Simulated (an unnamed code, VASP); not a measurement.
# BaTe: VASP beside the unnamed code

Contents of INCAR:

```
SYSTEM = BaTe
PREC = Accurate ; ENCUT = 520
EDIFF = 1E-8 ; ISMEAR = -1
SIGMA = 0.05 ; LREAL = .False.
LASPH = .True. ; NELM = 80
ALGO = Normal ; ISIF = 2
LWAVE = .False. ; LCHARG = .False.
GGA = PS ; LEFG = .True.
NBANDS = 15
```

File KPOINTS:

```
Automatic mesh
0
Gamma
  10 10 10
  0 0 0
```

Contents of POSCAR:

```
BaTe
1.0
    0.0000000000      3.4213289869      3.4213289869
    3.4213289869      0.0000000000      3.4213289869
    3.4213289869      3.4213289869      0.0000000000
Ba Te
1 1
Direct
    0.0000000000      0.0000000000      0.0000000000
    0.5000000000      0.5000000000      0.5000000000
```

Input for the unnamed code:

```yaml
crystal:
  lattice:
    - [0.0, 3.4213289869, 3.4213289869]
    - [3.4213289869, 0.0, 3.4213289869]
    - [3.4213289869, 3.4213289869, 0.0]
  atoms:
    - { symbol: Ba, position: [0.0, 0.0, 0.0] }
    - { symbol: Te, position: [0.5, 0.5, 0.5] }
kpoints:
  mp_grid: { grid: [10, 10, 10] }
scf:
  occupations: { method: fermi_dirac, width: 0.05 }
hamiltonian:
  xc: pbesol
  pseudopotentials: { kind: all_electron, datasets: crystal }
output:
  forces: true
  stress: true
  eigenvalues: true
  efg: { contact_densities: true }
```

Change from the starting cell: volume scaled by 1.01, crystal datasets.

Alike in both runs: task electric field gradients; functional PBEsol; k mesh 10 × 10 × 10; occupations fermi-dirac, width 0.05 eV; no spin polarisation.

|  | VASP | unnamed code |
| --- | --- | --- |
| version | VASP 6.6.1 | unnamed code |
| potentials or method | VASP PAW PBE potentials, release 64 (Ba_sv, Te), cutoff 520 eV | all-electron PAW with datasets made for the crystal, scalar-relativistic |

```csv
,VASP,unnamed code,unnamed code less VASP
pressure (GPa),2.0,1.5,-0.44
```

VASP's potentials were made for PBE, not for PBEsol. The unnamed code ran all-electron here, and VASP with PAW potentials.

Neither program's run includes spin-orbit coupling.

How long it took:

- unnamed code: 10 s of wall time on 1 thread of an Intel Xeon Platinum 8488C (Sapphire Rapids), started by `dft run input.yaml --threads 1 --pin off --max-ram 3072MiB --backend cpu --events-out ev --progress --plain --runs-dir out`.

Each time is that of a single run on a host shared with other jobs, which can slow it. A time includes anything else that the run computed. The unnamed code was a development build. These times show the scale of the cost.
